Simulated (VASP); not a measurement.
Crystal: SrAlO4.

```xyz
6
Lattice="0.0000 3.3738 3.3738 3.3738 0.0000 3.3738 3.3738 3.3738 0.0000" Properties=species:S:1:pos:R:3 pbc="T T T"
Sr    5.0607    5.0607    5.0607
Al    0.0000    0.0000    0.0000
O     4.2247    4.2247    2.5229
O     2.5229    4.2247    4.2247
O     2.5229    2.5229    2.5229
O     4.2247    2.5229    4.2247
```

The cell was generated, and may not be a known phase.

```yaml
Program: VASP 6.6.1
Task: relaxation of cell and atoms
Functional: PBE
Potentials_or_basis: VASP PAW PBE potentials, release 64 (Sr_sv, Al, O)
Cutoff: 600 eV
k_mesh: 4 × 4 × 4
Occupations: gaussian, width 0.2 eV
Spin: no spin polarisation
```

At the start: pressure -4.2 GPa; volume 12.80 Å³/atom.

**Question.** How do energy, volume and symmetry change on relaxing?

**Answer.** Over 4 steps the energy falls by 14.2 meV/atom and the volume is 12.07 Å³/atom (-5.7 %); space group F-43m (No. 216, to 0.1 Å) before and after.

The path:
```
step  energy change (eV)  largest force (eV/Å)  pressure (GPa)  volume (Å³)
   1              0.0000                0.3473           -4.22        76.80
   2             -0.0771                0.2147           -0.62        73.12
   3             -0.0808                0.1650            0.49        72.18
   4             -0.0854                0.0551            0.25        72.39
```

Final structure:
```
Sr Al O
1.0
     0.00000    3.30793    3.30793
     3.30793    0.00000    3.30793
     3.30793    3.30793    0.00000
Sr Al O
1 1 4
Direct
  0.75000 0.75000 0.75000
  0.00000 0.00000 0.00000
  0.37128 0.37128 0.88617
  0.88617 0.37128 0.37128
  0.37128 0.37128 0.37128
  0.37128 0.88617 0.37128
```

Caveat: the k points lie up to 0.41 Å⁻¹ apart in the final cell, too coarse for converged energies and pressures of a metal; an odd number of electrons without spin polarisation forces a metal; a magnetic or distorted state may lie lower; the relaxation stopped at a loose force limit of 0.08 eV/Å, so its end isn't a converged minimum.

Time and hardware: the PBE cell relaxation behind this (6 atoms in its input) took 2.5 min of wall time on one MPI rank of Intel Xeon (Emerald Rapids). Command: `mpirun -np 1 vasp_std > vasp.out`. The host was shared, so the time is rough.
